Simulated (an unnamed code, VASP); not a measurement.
**VN2: VASP beside the unnamed code**

```
CELL_PARAMETERS angstrom
-2.19202 2.19918 2.48066
2.15573 -2.21829 2.46583
2.16030 2.18657 -2.49716
ATOMIC_POSITIONS crystal
V 0.21657 0.22596 0.95640
V 0.73531 0.74276 0.97803
N 0.10909 0.61171 0.71499
N 0.62785 0.88406 0.49312
N 0.86686 0.35896 0.24898
N 0.36632 0.10696 0.49915
```

Change from the starting cell: kmesh displaced: [2, 2, 2] Gamma-centred.

Alike in both runs: task single point; functional PBEsol; k mesh 2 × 2 × 2; occupations gaussian, width 0.1 eV; no spin polarisation.

```csv
,VASP,unnamed code
version,VASP 6.6.1,unnamed code
potentials or method,"VASP PAW PBE potentials, release 64 (V_sv, N), cutoff 520 eV","scalar-relativistic, plane waves, PAW"
valence electrons in the cell,46,46
```

```tsv
	VASP	unnamed code	unnamed code less VASP
gap on the k mesh at the Fermi level (eV)	none	none	-
pressure (GPa)	-11.1	-11.7	-0.68
traceless stress, the component that is largest in VASP (GPa)	9.65	9.81	+0.162
rms of the force components (eV/Å)	0.905	0.906	+0.0008
```

VASP's potentials were made for PBE, not for PBEsol. Atom by atom the forces differ by 0.028 eV/Å (rms over components). A gap of «none» marks a metal or a gap that the smearing closes.

The k mesh is coarse, so the values compare programs but aren't converged.

Cost of the runs:

|  | VASP | unnamed code |
| --- | --- | --- |
| wall time | not given | 2.6 s |
| run on | 1 core | 1 thread |
| processor | AMD EPYC 9R45 (Zen 5) | Intel Xeon at 2.5 GHz (Skylake/Cascade Lake) |
| launch command | `mpirun -np 1 vasp_std > vasp.out` | `dft run input.yaml --threads 1 --pin off --max-ram 2560MiB --backend cpu --events-out ev --progress --plain --runs-dir out` |

Each run was timed once on a shared host, so it is rough. A run may also have computed things that aren't shown. The unnamed code was a development build. These times show the scale of the cost.
